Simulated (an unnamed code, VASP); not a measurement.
**Two plane-wave programs on AgI**

File INCAR:

```
PREC = Accurate
ENCUT = 500
EDIFF = 1E-7
ISMEAR = 0
SIGMA = 0.01
LREAL = False
LASPH = True
NELM = 120
ALGO = Normal
ISIF = 3
LWAVE = False
LCHARG = False
GGA = PS
IBRION = 2
NSW = 100
EDIFFG = -0.002
GGA_COMPAT = False
NELMIN = 4
```

Contents of KPOINTS:

```
regular mesh
0
Gamma
  6 6 4
```

File POSCAR:

```
AgI
1.0
    4.5900000000      0.0000000000      0.0000000000
   -2.2950000000      3.9750566034      0.0000000000
    0.0000000000      0.0000000000      7.5200000000
Ag I
2 2
Direct
    0.6666666667      0.3333333333      0.6300000000
    0.3333333333      0.6666666667      0.1300000000
    0.6666666667      0.3333333333      0.0000000000
    0.3333333333      0.6666666667      0.5000000000
```

Input for the unnamed code:

```yaml
crystal:
  lattice:
    - [4.59000000001, 0.0, 0.0]
    - [-2.29500000001, 3.97505660338, 0.0]
    - [0.0, 0.0, 7.52]
  atoms:
    - { symbol: Ag, position: [0.666666666667, 0.333333333333, 0.63] }
    - { symbol: Ag, position: [0.333333333333, 0.666666666667, 0.13] }
    - { symbol: I, position: [0.666666666667, 0.333333333333, 0.0] }
    - { symbol: I, position: [0.333333333333, 0.666666666667, 0.5] }
kpoints:
  mp_grid: { grid: [6, 6, 4] }
scf:
  occupations: { method: fixed }
hamiltonian:
  xc: pbesol
  pseudopotentials: { kind: paw }
relax:
  f_tol: 0.002
  max_steps: 80
  cell: {}
output:
  forces: true
  stress: true
basis:
  ecutwfc: "600 eV"
```

Alike in both runs: task relaxation of cell and atoms; functional PBEsol; k mesh 6 × 6 × 4; no spin polarisation.

|  | VASP | unnamed code |
| --- | --- | --- |
| version | VASP 6.6.1 | unnamed code |
| potentials or method | VASP PAW PBE potentials, release 64 (Ag, I) | PAW with the unnamed code's default frozen-core files, scalar-relativistic |
| plane-wave cutoff (eV) | 500 | 600 |
| occupations | gaussian, width 0.01 eV | fixed |
| valence electrons in the cell | 36 | 72 |

```csv
,VASP,unnamed code,unnamed code less VASP
relaxed volume (Å³/atom),33.52,33.55,+0.034
relaxed length of the cell vector where the two differ most in proportion (Å),7.447,7.454,+0.0069
```

VASP's potentials were made for PBE, not for PBEsol. VASP's potentials hold 36 valence electrons a cell and the unnamed code's 72, so a difference there can come from the potentials and not from the codes.

Neither program's run includes spin-orbit coupling.

Run times:

|  | unnamed code | VASP |
| --- | --- | --- |
| wall time | 56 s | not given |
| run on | 1 thread | 1 core |
| processor | Arm Neoverse V1 | Intel Xeon 6975P-C (Granite Rapids) |
| launch command | `dft run input.yaml --threads 1 --pin off --max-ram 3072MiB --backend cpu --events-out ev --progress --plain --runs-dir out` | `mpirun -np 1 vasp_std > vasp.out` |

Each time is that of a single run on a host shared with other jobs, which can slow it. The unnamed code's time covers its whole relaxation, of 5 steps. The unnamed code was a development build. These times show the scale of the cost.
